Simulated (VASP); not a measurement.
# Mg9O8 (a cell with a defect) in VASP: further runs

Mg9O8 (a cell with a defect) is run at these levels: PBE+D3(BJ); tasks: single point.

Program: VASP 6.6.1. These are calculated values, not measurements. Logs are shortened: lines on timing, memory, paths and dates and some standing lists are left out, and cuts for length are marked.

## Step 1: The cell of the first run

The cell holds a defect, 17 atoms: a = 5.938 Å, b = 5.938 Å, c = 5.938 Å, α = 60.00°, β = 60.00°, γ = 60.00°.

## Step 2: Single point, PBE+D3(BJ)

Contents of INCAR:

```
SYSTEM = Mg9O8
ALGO = Normal
EDIFF = 1E-6
ENCUT = 520
GGA = PE
GGA_COMPAT = .False.
ISIF = 2
ISMEAR = -1
IVDW = 12
LASPH = .True.
LCHARG = .False.
LREAL = .False.
LWAVE = .False.
NBANDS = 47
NELM = 120
PREC = Accurate
SIGMA = 0.05
```

Contents of KPOINTS:

```
k-points
0
Gamma
  2 2 2
  0 0 0
```

Contents of POSCAR:

```
Mg9O8
1.0
    0.0000000000      4.1988000000      4.1988000000
    4.1988000000      0.0000000000      4.1988000000
    4.1988000000      4.1988000000      0.0000000000
Mg O
9 8
Direct
   -0.0017878918      0.0035133848     -0.0023013718
   -0.0031087454      0.0033400019      0.4960445842
   -0.0018102791      0.5002162523     -0.0023082786
    0.0649061637      0.4807568829      0.4731513766
    0.4943184958      0.0041241545     -0.0029704916
    0.4754180956      0.0683908498      0.4734272887
    0.4769694913      0.4815870010      0.0594101886
    0.4753592693      0.4822900591      0.4733777508
    0.6251424216      0.6275638278      0.6190899781
    0.2393629132      0.2448261408      0.2386867676
    0.2399668953      0.2450019053      0.7696025055
    0.2393495761      0.7767304944      0.2386760503
    0.2406516147      0.7539468420      0.7511608078
    0.7703874917      0.2448028008      0.2395760694
    0.7487222540      0.2435853101      0.7538308564
    0.7493836334      0.7572899400      0.2357847480
    0.7486356816      0.7534906402      0.7536978422
```

Potentials or basis: VASP PAW PBE potentials, release 64 (Mg, O).

Started as:

```sh
$ cat potpaw_PBE.64/Mg/POTCAR potpaw_PBE.64/O/POTCAR > POTCAR
$ mpirun -np 1 vasp_std > vasp.out
```

OUTCAR:

```text
SYSTEM = Mg9O8
   EDIFF = 1E-6
   ENCUT = 520
   GGA = PE
   ISIF = 2
   ISMEAR = -1
   IVDW = 12
   LASPH = .True.
   LREAL = .False.
   NELM = 120
   PREC = Accurate
 IVDW          = 12

 ion  position               nearest neighbor table
   1  0.998  0.004  0.998-  12 2.03  14 2.03  11 2.03  15 2.07  16 2.08  13 2.08   5 2.95   3 2.95
                             2 2.95   4 2.98   6 2.98   7 2.98   2 2.98   7 2.99   3 2.99   6 2.99
   2  0.997  0.003  0.496-  14 2.03  10 2.03  12 2.03  15 2.09  17 2.09  13 2.09   1 2.95   3 2.95
                             5 2.96   5 2.98   3 2.98   1 2.98   6 2.98   8 2.98   4 2.99   6 2.99
   3  0.998  0.500  0.998-  10 2.03  14 2.03  11 2.03  17 2.07  16 2.08  13 2.08   5 2.95   1 2.95
                             2 2.95   4 2.98   8 2.98   7 2.98   2 2.98   7 2.99   1 2.99   8 2.99
   4  0.065  0.481  0.473-  10 2.01  12 2.01  11 2.01   9 2.13  16 2.33  17 2.34  15 2.34   8 2.44
                             6 2.44   7 2.45   3 2.98   1 2.98   2 2.99   2 2.99   1 2.99   3 2.99
   5  0.494  0.004  0.997-  11 2.02  10 2.03  12 2.03  16 2.07  15 2.07  17 2.07   1 2.95   3 2.95
                             2 2.96   2 2.98   6 2.98   8 2.98   7 2.98   7 2.98   6 2.99   8 2.99
   6  0.475  0.068  0.473-  10 2.01  14 2.01  11 2.02   9 2.14  16 2.31  13 2.32  17 2.34   4 2.44
                             7 2.46   8 2.46   5 2.98   1 2.98   2 2.98   2 2.99   1 2.99   5 2.99
   7  0.477  0.482  0.059-  14 2.02  10 2.02  12 2.02   9 2.13  15 2.29  17 2.29  13 2.30   4 2.45
                             8 2.46   6 2.46   1 2.98   3 2.98   5 2.98   5 2.98   3 2.99   1 2.99
   8  0.475  0.482  0.473-  12 2.01  14 2.01  11 2.02   9 2.14  16 2.32  13 2.32  15 2.34   4 2.44
                             7 2.46   6 2.46   5 2.98   3 2.98   2 2.98   2 2.99   3 2.99   5 2.99
   9  0.625  0.628  0.619-  16 1.86  15 1.86  17 1.86  13 1.86   4 2.13   7 2.13   8 2.14   6 2.14
                             3 3.47   1 3.47   2 3.47   2 3.47   5 3.48   1 3.48   3 3.48   5 3.49
  10  0.239  0.245  0.239-   6 2.01   4 2.01   7 2.02   3 2.03   5 2.03   2 2.03
  11  0.240  0.245  0.770-   4 2.01   8 2.02   6 2.02   5 2.02   1 2.03   3 2.03
  12  0.239  0.777  0.239-   8 2.01   4 2.01   7 2.02   1 2.03   5 2.03   2 2.03
  13  0.241  0.754  0.751-   9 1.86   1 2.08   3 2.08   2 2.09   7 2.30   6 2.32   8 2.32
  14  0.770  0.245  0.240-   8 2.01   6 2.01   7 2.02   2 2.03   1 2.03   3 2.03
  15  0.749  0.244  0.754-   9 1.86   1 2.07   5 2.07   2 2.09   7 2.29   4 2.34   8 2.34
  16  0.749  0.757  0.236-   9 1.86   5 2.07   1 2.08   3 2.08   6 2.31   8 2.32   4 2.33
  17  0.749  0.753  0.754-   9 1.86   3 2.07   5 2.07   2 2.09   7 2.29   6 2.34   4 2.34

  LATTYP: Found a face centered cubic cell.
 ALAT       =     8.3976000000

  Lattice vectors:

 A1 = (   0.0000000000,   4.1988000000,   4.1988000000)
 A2 = (   4.1988000000,   0.0000000000,   4.1988000000)
 A3 = (   4.1988000000,   4.1988000000,   0.0000000000)

Analysis of symmetry for initial positions (statically):
=====================================================================
 Subroutine PRICEL returns:
 Original cell was already a primitive cell.

 Routine SETGRP: Setting up the symmetry group for a
 face centered cubic supercell.

 Subroutine GETGRP returns: Found  1 space group operations
 (whereof  1 operations were pure point group operations)
 out of a pool of 48 trial point group operations.

The static configuration has the point symmetry C_1 .

Analysis of symmetry for dynamics (positions and initial velocities):
=====================================================================
 Subroutine PRICEL returns:
 Original cell was already a primitive cell.

 Routine SETGRP: Setting up the symmetry group for a
 face centered cubic supercell.

 Subroutine GETGRP returns: Found  1 space group operations
 (whereof  1 operations were pure point group operations)
 out of a pool of 48 trial point group operations.

The dynamic configuration has the point symmetry C_1 .

 Subroutine INISYM returns: Found  1 space group operations
 (whereof  1 operations are pure point group operations),
 and found     1 'primitive' translations

----------------------------------------------------------------------------------------

                                     Primitive cell

  volume of cell :     148.0490

  direct lattice vectors                    reciprocal lattice vectors
     0.000000000  4.198800000  4.198800000    -0.119081642  0.119081642  0.119081642
     4.198800000  0.000000000  4.198800000     0.119081642 -0.119081642  0.119081642
     4.198800000  4.198800000  0.000000000     0.119081642  0.119081642 -0.119081642

  length of vectors
     5.937999906  5.937999906  5.937999906     0.206255455  0.206255455  0.206255455

  position of ions in fractional coordinates (direct lattice)
     0.998212108  0.003513385  0.997698628
     0.996891255  0.003340002  0.496044584
[... 49 lines left out ...]
     0.059540821  0.059540821 -0.059540821     0.000000000  0.000000000  0.500000000

  Length of vectors
     0.103127727  0.103127727  0.103127727

  Shift w.r.t. Gamma in fractional coordinates (k-lattice)
     0.000000000  0.000000000  0.000000000

 Subroutine IBZKPT returns following result:
 ===========================================

 Found      8 irreducible k-points:

 Following reciprocal coordinates:
            Coordinates               Weight
  0.000000  0.000000  0.000000      1.000000
  0.500000  0.000000  0.000000      1.000000
  0.000000  0.500000  0.000000      1.000000
  0.000000  0.000000  0.500000      1.000000
  0.500000  0.500000  0.500000      1.000000
  0.500000  0.500000  0.000000      1.000000
  0.000000  0.500000  0.500000      1.000000
  0.500000  0.000000  0.500000      1.000000
   k-points           NKPTS =      8   k-points in BZ     NKDIM =      8   number of bands    NBANDS=     47
   number of dos      NEDOS =    301   number of ions     NIONS =     17
   total plane-waves  NPLWV = 110592
   dimension x,y,z NGX =    48 NGY =   48 NGZ =   48
   dimension x,y,z NGXF=    96 NGYF=   96 NGZF=   96
   ions per type =               9   8
   NGX,Y,Z   is equivalent  to a cutoff of  13.44, 13.44, 13.44 a.u.
   NGXF,Y,Z  is equivalent  to a cutoff of  26.88, 26.88, 26.88 a.u.
 SYSTEM =  Mg9O8
   PREC   = accura    normal or accurate (medium, high low for compatibility)
   ISTART =      0    job   : 0-new  1-cont  2-samecut
   ICHARG =      2    charge: 1-file 2-atom 10-const
   ISPIN  =      1    spin polarized calculation?
   LNONCOLLINEAR =      F non collinear calculations
   LSORBIT =      F    spin-orbit coupling
   LASPH  =      T    aspherical Exc in radial PAW
   ENCUT  =  520.0 eV  38.22 Ry    6.18 a.u.  11.04 11.04 11.04*2*pi/ulx,y,z
   NELM   =    120;   NELMIN=  2; NELMDL= -5     # of ELM steps
   EDIFF  = 0.1E-05   stopping-criterion for ELM
   LREAL  =      F    real-space projection
   EDIFFG = 0.1E-04   stopping-criterion for IOM
   NSW    =      0    number of steps for IOM
   IBRION =     -1    ionic relax: 0-MD 1-quasi-New 2-CG
   NFREE  =      0    steps in history (QN), initial steepest desc. (CG)
   ISIF   =      2    stress and relaxation
   ISYM   =      2    0-nonsym 1-usesym 2-fastsym
   POTIM  = 0.5000    time-step for ionic-motion
   TEBEG  =    0.0;   TEEND  =   0.0 temperature during run
   PSTRESS=    0.0 pullay stress
   NELECT =      66.0000    total number of electrons
   NUPDOWN=      -1.0000    fix difference up-down
   EMIN   =  10.00;   EMAX   =-10.00  energy-range for DOS
   EFERMI =   0.00;   METHOD = LEGACY
   ISMEAR =    -1;   SIGMA  =   0.05  broadening in eV -4-tet -1-fermi 0-gaus
   EFERMI_NEDOS =   21; number of points for ismear=-14 and -15
   IALGO  =     38    algorithm
   IMIX   =      4    mixing-type and parameters
     AMIX     =   0.40;   BMIX     =  1.00
     AMIX_MAG =   1.60;   BMIX_MAG =  1.00
  volume/ion in A,a.u.               =       8.71        58.77
  Fermi-wavevector in a.u.,A,eV,Ry     =   1.250607  2.363305 21.279765  1.564019
  Thomas-Fermi vector in A             =   2.384594
   LORBIT       =      0    0 simple, 1 ext, 2 COOP (PROOUT), +10 PAW based schemes
   GGA     = PE    functional components
   LHFCALC =     F    Hartree Fock is set to
   AEXX    =    0.0000 exact exchange contribution
   IVDW    =    12    specifies the selected vdW correction
   LEPSILON=     F    determine dielectric tensor
   LRPA    =     F    only Hartree local field effects (RPA)
 non-spin polarized calculation
  energy-cutoff  :      520.00
  volume of cell :      148.05
 maximum number of plane-waves:      3996
 NGX is ok and might be reduce to    48

 number of electron      65.9999997 magnetization

 Free energy of the ion-electron system (eV)
  ---------------------------------------------------
  ext. energy  EPLUGINS =         0.00000000
  ---------------------------------------------------
  free energy    TOTEN  =       -81.39374149 eV

  energy without entropy =      -81.35203950  energy(sigma->0) =      -81.37289050

 E-fermi :  10.4240     XC(G=0): -11.4865

 val. band max:       10.4080869743   @ k =   0.0000   0.5000   0.0000
 cond. band min:      10.4446272703   @ k =   0.0000   0.0000   0.5000
 fundamental gap:      0.0365402960
 Fermi energy:        10.4240052870

 k-point     1 :       0.0000    0.0000    0.0000
  band No.  band energies     occupation
      1     -13.6899      2.00000
      2     -12.3922      2.00000
      3     -12.3835      2.00000
      4     -12.3794      2.00000
      5     -12.3571      2.00000
      6     -12.0589      2.00000
[... 373 lines left out ...]
     44      14.8761      0.00000
     45      15.2107      0.00000
 [bands above 45 left out]

------------------------ aborting loop because EDIFF is reached ----------------------------------------

 Edisp (eV)   -5.71508

 E8    (eV) :    -2.2681

  FORCE on cell =-STRESS in cart. coord.  units (eV):
  Direction    XX          YY          ZZ          XY          YZ          ZX
  --------------------------------------------------------------------------------------
  -------------------------------------------------------------------------------------
  Total      35.80913    36.33710    35.81635     0.00696    -0.00257    -0.12529
  in kB     387.52419   393.23786   387.60234     0.07537    -0.02782    -1.35591
  external pressure =      389.45 kB  Pullay stress =        0.00 kB

 VOLUME and BASIS-vectors are now :
 -----------------------------------------------------------------------------
  energy-cutoff  :      520.00
  volume of cell :      148.05
      direct lattice vectors                 reciprocal lattice vectors
     0.000000000  4.198800000  4.198800000    -0.119081642  0.119081642  0.119081642
     4.198800000  0.000000000  4.198800000     0.119081642 -0.119081642  0.119081642
     4.198800000  4.198800000  0.000000000     0.119081642  0.119081642 -0.119081642

 POSITION                                       TOTAL-FORCE (eV/Angst)
 -----------------------------------------------------------------------------------
      4.20389      8.38043      4.20605         0.015581      0.012297     -0.005387
      2.09682      6.26854      4.19977        -0.006585      0.003730      0.006488
      6.28942      8.38031      6.29151         0.005331      0.012304     -0.015595
      4.00527      2.25920      2.29113         0.014052      0.008828     -0.013860
      4.20364      6.26187      2.09286         0.013084      0.022904     -0.013139
      2.27499      3.98401      2.28334         0.016350      0.029087     -0.003208
[... 9 lines left out ...]
      4.16972      4.13652      6.32622        -0.036006     -0.033796      0.036326
      6.32838      6.30800      6.30713         0.028333     -0.007644      0.041720
 -----------------------------------------------------------------------------------
    total drift:                               -0.000099      0.000022     -0.000102

  FREE ENERGIE OF THE ION-ELECTRON SYSTEM (eV)
  ---------------------------------------------------
  free  energy   TOTEN  =       -87.1088202237 eV

  energy  without entropy=      -87.0671182375  energy(sigma->0) =      -87.08796923
```

Run time: 3.8 min. Hardware: 1 thread of Intel Xeon 8481C, shared host; peak memory 0.33 GiB.

Results:

| Quantity | Value |
| --- | --- |
| Free energy | -87.1088 eV |
| Pressure | 38.9 GPa |
| Largest force | 0.061 eV/Å |
| Band gap on the k mesh | zero (bands 33 and 34 overlap by 0.38 eV) |
| Dispersion energy per atom | -0.336 eV |

Forces in eV/Å, atoms in the order of the input:
```
Mg   0.016  0.012 -0.005
Mg  -0.007  0.004  0.006
Mg   0.005  0.012 -0.016
Mg   0.014  0.009 -0.014
Mg   0.013  0.023 -0.013
Mg   0.016  0.029 -0.003
Mg   0.005  0.000 -0.005
Mg   0.003  0.029 -0.016
Mg  -0.022 -0.015  0.021
O    0.020  0.019  0.032
O   -0.017 -0.023  0.017
O   -0.032  0.019 -0.020
O    0.023 -0.038 -0.023
O    0.011 -0.032 -0.011
O   -0.042 -0.007 -0.028
O   -0.036 -0.034  0.036
O    0.028 -0.008  0.042
```

Caveat: the k points lie up to 0.65 Å⁻¹ apart.

(Part 1 of 2 ends here.)

The gap in the log of VASP goes by the Fermi energy; the results here count the filled bands.